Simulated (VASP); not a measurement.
A run of VASP 6.6.1 is set up as follows.

POSCAR

```
ZnS
1.0
    0.0000000000      2.6838652254      2.6838652254
    2.6838652254      0.0000000000      2.6838652254
    2.6838652254      2.6838652254      0.0000000000
Zn S
1 1
Direct
    0.7500000000      0.7500000000      0.7500000000
    0.0000000000      0.0000000000      0.0000000000
```

Contents of INCAR.step1:

```
SYSTEM = ZnS
  PREC = Accurate
  ENCUT = 520
  EDIFF = 1E-5
  ISMEAR = -1
  SIGMA = 0.05
  LREAL = .FALSE.
  LASPH = .TRUE.
  NELM = 80
  ALGO = Normal
  ISIF = 2
  LWAVE = .TRUE.
  LCHARG = .FALSE.
  GGA = PE
  NBANDS = 16
```

The input INCAR.step2:

```
SYSTEM = ZnS
  PREC = Accurate
  ENCUT = 520
  EDIFF = 1E-6
  ISMEAR = -1
  SIGMA = 0.05
  LREAL = .FALSE.
  LASPH = .TRUE.
  NELM = 80
  ALGO = Normal
  ISIF = 2
  LWAVE = .FALSE.
  LCHARG = .FALSE.
  GGA = B3
  LHFCALC = .TRUE.
  AEXX = 0.2
  AGGAX = 0.72
  AGGAC = 0.81
  ALDAC = 0.19
  PRECFOCK = Normal
  ISTART = 1
  NBANDS = 16
```

The input KPOINTS:

```
Automatic mesh
0
G
  5 5 5
  0 0 0
```

Potentials or basis: VASP PAW PBE potentials, release 64 (Zn, S).

The run is started by

```sh
$ cat potpaw_PBE.64/Zn/POTCAR potpaw_PBE.64/S/POTCAR > POTCAR
$ cp INCAR.step1 INCAR
$ mpirun -np 1 vasp_std > vasp.out
$ cp INCAR.step2 INCAR
$ mpirun -np 1 vasp_std > vasp.out
```

(1) What does it give for the pressure?

(2) What does it give for the band gap on the k mesh?

Answers

(1) 5.4 GPa.

(2) 3.76 eV.

Caveat: the cell stands under pressure; the PAW data sets were made with another functional, which shifts forces and pressure a little.

The B3LYP single point behind this (2 atoms in its input) took 6.9 min on one MPI rank of Intel Xeon Platinum 8488C (Sapphire Rapids). The host was shared with other jobs.
